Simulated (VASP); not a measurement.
Ni: relaxation of cell and atoms with PBE

Ni:

```
Ni
1.0
     3.85615    0.00000    0.00000
    -1.92807    3.33952    0.00000
     0.00000    0.00000    4.33906
Ni
4
Direct
  0.00000 0.00000 0.25000
  0.00000 0.00000 0.75000
  0.33333 0.66667 0.75000
  0.66667 0.33333 0.25000
```

```yaml
Program: VASP 6.6.1
Task: relaxation of cell and atoms
Functional: PBE
Potentials_or_basis: VASP PAW PBE potentials, release 64 (Ni)
Cutoff: 600 eV
k_mesh: 15 × 15 × 10
Occupations: gaussian, width 0.1 eV
Spin: no spin polarisation
Dipole_correction: no
Further_INCAR_settings: ALGO = Normal; EDIFF = 1e-07; IBRION = 2; EDIFFG = -0.01; NSW = 100; ISIF = 3
```

| Item | Value |
| --- | --- |
| Relaxed volume | 13.99 Å³/atom |
| Relaxed cell | a = 3.863 Å, b = 3.863 Å, c = 4.329 Å, α = 90.00°, β = 90.00°, γ = 120.00° |
| Space group after relaxing (to 0.05 Å) | P6_3/mmc (No. 194) |
| Energy gained by relaxing | 0.1 meV/atom |
| Ionic steps | 2 |
| Pressure after relaxing | -0.1 GPa |
| Band gap on the k mesh | zero (band 20 reaches 6.49 eV, above the bottom of band 21 at 5.71 eV) |

Stress tensor (GPa, compression positive):
```
-0.11  0.00  0.00
 0.00 -0.11  0.00
 0.00  0.00  0.03
```

The path:
```tsv
step	energy change (eV)	largest force (eV/Å)	pressure (GPa)	volume (Å³)
1	0.0000	0.0000	0.09	55.88
2	-0.0004	0.0000	-0.06	55.94
```

Final structure:
```
Ni
1.0
     3.86281    0.00000    0.00000
    -1.93140    3.34529    0.00000
     0.00000    0.00000    4.32903
Ni
4
Direct
  0.00000 0.00000 0.25000
  0.00000 0.00000 0.75000
  0.33333 0.66667 0.75000
  0.66667 0.33333 0.25000
```

Levels at points of the mesh, in eV from the Fermi level:
```
           k point  band 16  band 17  band 18  band 19  band 20  band 21  band 22  band 23  band 24
(0.00, 0.00, 0.00)    -0.73    -0.30    -0.30    -0.13    -0.13     0.34     0.45     4.91     6.65
(0.00, 0.00, 0.50)    -1.21    -0.54    -0.54    -0.47    -0.47    -0.47    -0.47     8.59     8.59
```

It took 3.1 min on 1 thread of Intel(R) Xeon(R) 6975P-C (Granite Rapids) (shared host), peak memory 0.33 GiB.

Caveat: the run has no spin polarisation. Spin polarisation is off, so any magnetic state and its effect on volume and gap are missing.
